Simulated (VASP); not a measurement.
Here is a VASP 6.6.1 calculation.

INCAR

```
SYSTEM = LaBr
ALGO     = Normal         ! electronic algorithm
EDIFF    = 1E-6           ! SCF threshold, eV
ENCUT    = 520            ! plane-wave cutoff, eV
GGA      = CA             ! functional
ISIF     = 2              ! what is computed and relaxed
ISMEAR   = -1             ! smearing method
LASPH    = .TRUE.         ! aspherical terms in the spheres
LCHARG   = .TRUE.         ! write CHGCAR
LELF     = .TRUE.         ! ELF
LREAL    = .FALSE.        ! projectors in reciprocal space
LVHAR    = .TRUE.       
LWAVE    = .FALSE.        ! write WAVECAR
NBANDS   = 26             ! bands
NELM     = 100            ! most SCF steps
PREC     = Accurate       ! precision mode
SIGMA    = 0.05           ! smearing width, eV
```

KPOINTS

```
k-points
0
G
  8 8 8
  0 0 0
```

Contents of POSCAR:

```
LaBr
1.0
    2.0660449270      1.1928315948     10.6345596304
   -2.0660449270      1.1928315948     10.6345596304
    0.0000000000     -2.3856631895     10.6345596304
La Br
2 2
Direct
    0.8801070000      0.8801070000      0.8801070000
    0.1198930000      0.1198930000      0.1198930000
    0.6074260000      0.6074260000      0.6074260000
    0.3925740000      0.3925740000      0.3925740000
```

Potentials or basis: VASP PAW LDA potentials, release 64 (La, Br).

Command:

```sh
$ cat potpaw_LDA.64/La/POTCAR potpaw_LDA.64/Br/POTCAR > POTCAR
$ mpirun -np 1 vasp_std > vasp.out
```

(1) Estimate the pressure.

(2) Predict the largest force.

(3) What does it give for the band gap on the k mesh?

Results:

(1) -2.9 GPa.

(2) 0.338 eV/Å.

(3) zero (bands 18 and 19 overlap by 0.09 eV).

Caveat: spin-orbit coupling is left out, which moves the levels of the heavy elements.

Run time: the LDA single point behind this (4 atoms in its input) took 23 min of wall time on one MPI rank of Intel Xeon 6975P-C (Granite Rapids). The host was shared, so the time is rough.
